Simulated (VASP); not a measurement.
## CsMg3: single point with PBE

CsMg3:

```
CELL_PARAMETERS angstrom
3.75260 0.00000 0.00000
0.00000 4.90076 0.00000
0.00000 0.00000 8.43452
ATOMIC_POSITIONS crystal
Cs 0.50000 0.00000 0.13759
Mg 0.00000 0.00000 0.66419
Mg 0.00000 0.50000 0.44918
Mg 0.50000 0.50000 0.74904
```

```
Program                : VASP 6.6.1
Task                   : single point
Functional             : PBE
Potentials or basis    : VASP PAW PBE potentials, release 64 (Cs_sv, Mg)
Cutoff                 : 600 eV
k mesh                 : 4 × 4 × 2
Occupations            : gaussian, width 0.1 eV
Spin                   : no spin polarisation
Dipole correction      : no
Further INCAR settings : ALGO = Normal; EDIFF = 1e-06; NBANDS = 16
```

```json
{
  "Pressure": "0.0 GPa",
  "Largest force": "0.250 eV/Å",
  "Band gap on the k mesh": "zero (an odd number of electrons rules out a gap without spin polarisation)"
}
```

Forces in eV/Å, atoms in the order of the input:
```
Cs   0.000  0.000 -0.015
Mg   0.000  0.000  0.093
Mg   0.000  0.000 -0.250
Mg   0.000  0.000  0.172
```

Stress tensor (GPa, compression positive):
```
-1.62  0.00  0.00
 0.00  0.92  0.00
 0.00  0.00  0.58
```

Levels at points of the mesh, in eV from the Fermi level:
```csv
k point,band 6,band 7,band 8,band 9,band 10,band 11
"(0.00, 0.00, 0.00)",-2.41,-1.24,-0.03,0.79,1.93,2.01
"(0.50, 0.00, 0.00)",-2.84,-0.91,0.35,1.26,1.67,1.73
"(0.00, 0.50, 0.00)",-3.78,-1.96,-0.26,0.38,1.17,2.83
"(0.50, 0.50, 0.00)",-1.58,-1.34,-1.04,0.04,0.41,0.45
"(0.00, 0.00, 0.50)",-3.13,-0.14,0.13,0.77,1.21,1.76
"(0.50, 0.00, 0.50)",-2.71,-0.49,-0.42,1.04,1.94,2.46
"(0.00, 0.50, 0.50)",-3.62,-1.69,-1.04,0.19,1.84,2.77
"(0.50, 0.50, 0.50)",-1.67,-1.50,-0.89,-0.51,0.96,1.43
```

Wall time 50 s on 1 thread of Intel(R) Xeon(R) Processor (Emerald Rapids), on a shared host, peak memory 0.3 GiB.

Caveat: the k points lie up to 0.42 Å⁻¹ apart, too coarse for converged energies and pressures of a metal; spin-orbit coupling is left out, which moves the levels of the heavy elements.
